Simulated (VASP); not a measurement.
Input of a VASP 6.6.1 run:

INCAR

```
  PREC = Accurate
  ENCUT = 520
  EDIFF = 1E-8
  ISMEAR = -1
  SIGMA = 0.03
  LREAL = F
  LASPH = T
  NELM = 60
  ALGO = Normal
  ISIF = 2
  LWAVE = F
  LCHARG = F
  GGA = PS
  LEFG = T
  NBANDS = 11
```

Contents of KPOINTS:

```
Automatic mesh
0
Gamma
  17 17 17
```

Contents of POSCAR:

```
C
1.0
    1.2197843106      0.7042428001      3.3245470026
   -1.2197843106      0.7042428001      3.3245470026
    0.0000000000     -1.4084856001      3.3245470026
C
2
Direct
    0.1640000000      0.1640000000      0.1640000000
    0.8360000000      0.8360000000      0.8360000000
```

Potentials or basis: VASP PAW PBE potentials, release 64 (C).

Launch:

```sh
$ cat potpaw_PBE.64/C/POTCAR > POTCAR
$ mpirun -np 1 vasp_std > vasp.out
```

Problem. Estimate the largest force.

Solution. 0.859 eV/Å.

Problem. Estimate the pressure.

Solution. 7.9 GPa.

Forces on the atoms (eV/Å):
```
C    0.000  0.000  0.859
C    0.000  0.000 -0.859
```

Caveat: the stress differs along the axes, from 1 to 11 GPa; this functional lacks dispersion, which binds layers or chains, so the pressure and a relaxed spacing across them are unreliable; without QUAD_EFG the Cq values of the log hold for a quadrupole moment of 1 mb, not for the nuclei; the PAW data sets were made with another functional, which shifts forces and pressure a little.

Timing: the VASP run behind this (2 atoms in its input) took 84 s on one MPI rank of AMD EPYC 9R45 (Zen 5). The host was shared, so the time is rough.
